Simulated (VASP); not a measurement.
MoS2: single point with PBE+D3(BJ)

MoS2, a slab with vacuum:

```
CELL_PARAMETERS angstrom
3.03000 0.00000 0.00000
-1.51500 2.62406 0.00000
0.00000 0.00000 32.00000
ATOMIC_POSITIONS crystal
Mo 0.00000 0.00000 0.50000
S 0.33333 0.66667 0.54811
S 0.66667 0.33333 0.45189
```

```json
{"Program": "VASP 6.6.1", "Task": "single point", "Functional": "PBE", "Dispersion": "D3(BJ)", "Potentials or basis": "VASP PAW PBE potentials, release 64 (Mo_sv, S)", "Cutoff": "400 eV", "k mesh": "15 × 15 × 1", "Occupations": "gaussian, width 0.1 eV", "Spin": "no spin polarisation"}
```

- Largest force: 2.297 eV/Å
- Band gap on the k mesh: zero (bands 13 and 14 overlap by 0.50 eV)
- Dispersion energy per atom: -0.350 eV

Forces in eV/Å, atoms in the order of the input:
```
Mo   0.000  0.000  0.000
S    0.000  0.000  2.297
S    0.000  0.000 -2.297
```

Levels at points of the mesh, in eV from the Fermi level:
| k point | band 10 | band 11 | band 12 | band 13 | band 14 | band 15 | band 16 | band 17 |
| --- | --- | --- | --- | --- | --- | --- | --- | --- |
| (0.00, 0.00, 0.00) | -3.46 | -1.36 | -1.10 | -1.10 | 0.00 | 0.00 | 3.74 | 3.74 |

Run time: 5.5 min on 1 thread of Intel Xeon 8481C, on a shared host, peak memory 0.32 GiB.
